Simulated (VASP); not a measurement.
Set up this calculation in VASP 6.6.1, as the native input.

```
Task                   : single point
Functional             : PBE
Potentials or basis    : VASP PAW PBE potentials, release 64 (Ge_d)
Cutoff                 : 520 eV
k mesh                 : 21 × 21 × 12
Occupations            : gaussian, width 0.1 eV
Spin                   : no spin polarisation
Dipole correction      : no
Further INCAR settings : ALGO = Normal; EDIFF = 1e-07; NBANDS = 21
```

The structure of Ge lies in POSCAR:

```
Ge
1.0
    2.9877195728      0.0000000000      0.0000000000
   -1.4938597864      2.5874410495      0.0000000000
    0.0000000000      0.0000000000      5.0067629037
Ge
2
Direct
    0.3333333333      0.6666666667      0.2500000000
    0.6666666667      0.3333333333      0.7500000000
```

This isn't the form of Ge at room conditions, which is diamond.

One way to write it, as run:

INCAR

```
PREC = Accurate ; ENCUT = 520
EDIFF = 1E-7 ; ISMEAR = 0
SIGMA = 0.1 ; LREAL = F
LASPH = T ; NELM = 100
ALGO = Normal ; ISIF = 2
LWAVE = F ; LCHARG = F
GGA = PE ; NBANDS = 21
```

KPOINTS

```
regular mesh
0
Gamma
  21 21 12
```

Potentials or basis: VASP PAW PBE potentials, release 64 (Ge_d).

Launch:

```console
$ cat potpaw_PBE.64/Ge_d/POTCAR > POTCAR
$ mpirun -np 1 vasp_std > vasp.out
```

Results of the run:

```json
{"Pressure": "0.0 GPa", "Band gap on the k mesh": "zero (bands 14 and 15 overlap by 9.80 eV)"}
```

Wall time 72 s on 1 thread of Intel(R) Xeon(R) 6975P-C (Granite Rapids) (shared host), peak memory 0.32 GiB.
